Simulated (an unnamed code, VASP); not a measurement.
# One calculation of MgO, two programs

File INCAR:

```
PREC = Accurate ; ENCUT = 520
EDIFF = 1E-6 ; ISMEAR = 0
SIGMA = 0.05 ; LREAL = False
LASPH = True ; NELM = 80
ALGO = Normal ; ISIF = 2
LWAVE = False ; LCHARG = True
GGA = PE ; LELF = True
LVHAR = True ; NBANDS = 16
```

File KPOINTS:

```
regular mesh
0
Gamma
  8 8 6
```

POSCAR

```
MgO
1.0
    0.0000000000     -2.1351500000     -2.1351500000
    0.0000000000      2.1351500000     -2.1351500000
    4.2703000000      0.0000000000      0.0000000000
Mg O
2 2
Direct
    0.5000000000      0.5000000000      0.5000000000
    0.0000000000      0.0000000000      0.0000000000
    0.5000000000      0.5000000000      0.0000000000
    0.0000000000      0.0000000000      0.5000000000
```

Input for the unnamed code:

```yaml
crystal:
  lattice:
    - [0.0, -2.13515, -2.13515]
    - [0.0, 2.13515, -2.13515]
    - [4.2703, 0.0, 0.0]
  atoms:
    - { symbol: Mg, position: [0.5, 0.5, 0.5] }
    - { symbol: Mg, position: [0.0, 0.0, 0.0] }
    - { symbol: O, position: [0.5, 0.5, 0.0] }
    - { symbol: O, position: [0.0, 0.0, 0.5] }
basis:
  ecutwfc: 420
kpoints:
  mp_grid: { grid: [8, 8, 6] }
hamiltonian:
  xc: pbe
scf:
  occupations: { method: gaussian, width: 0.05 }
output:
  forces: true
  stress: true
  eigenvalues: true
```

Alike in both runs: task single point; functional PBE; k mesh 8 × 8 × 6; occupations gaussian, width 0.05 eV; no spin polarisation.

```csv
,VASP,unnamed code
version,VASP 6.6.1,unnamed code
potentials or method,"VASP PAW PBE potentials, release 64 (Mg, O)","scalar-relativistic, plane waves, PAW"
plane-wave cutoff (eV),520,420
valence electrons in the cell,16,32
```

|  | VASP | unnamed code | unnamed code less VASP |
| --- | --- | --- | --- |
| gap on the k mesh at the Fermi level (eV) | 4.34 | 4.35 | +0.017 |
| least direct gap on the mesh (eV) | 4.34 | 4.35 | +0.017 |
| pressure (GPa) | -2.5 | -1.7 | +0.78 |

With one functional, cell and mesh, what is left measures potentials, basis and numerics. VASP's potentials hold 16 valence electrons a cell and the unnamed code's 32, so a difference there can come from the potentials and not from the codes.

Cost of the runs:

|  | unnamed code | VASP |
| --- | --- | --- |
| wall time | 1.2 s | not given |
| run on | 2 threads | 1 core |
| processor | Intel Xeon Platinum 8259CL (Skylake/Cascade Lake) | Intel Xeon Platinum 8488C (Sapphire Rapids) |
| launch command | `dft run input.yaml --threads 2 --pin off --max-ram 5120MiB --backend cpu --events-out ev --progress --plain --runs-dir out` | `mpirun -np 1 vasp_std > vasp.out` |

Each time is that of a single run on a shared host, so it is rough. A time includes anything else that the run computed. The unnamed code was a development build. These times show the scale of the cost.
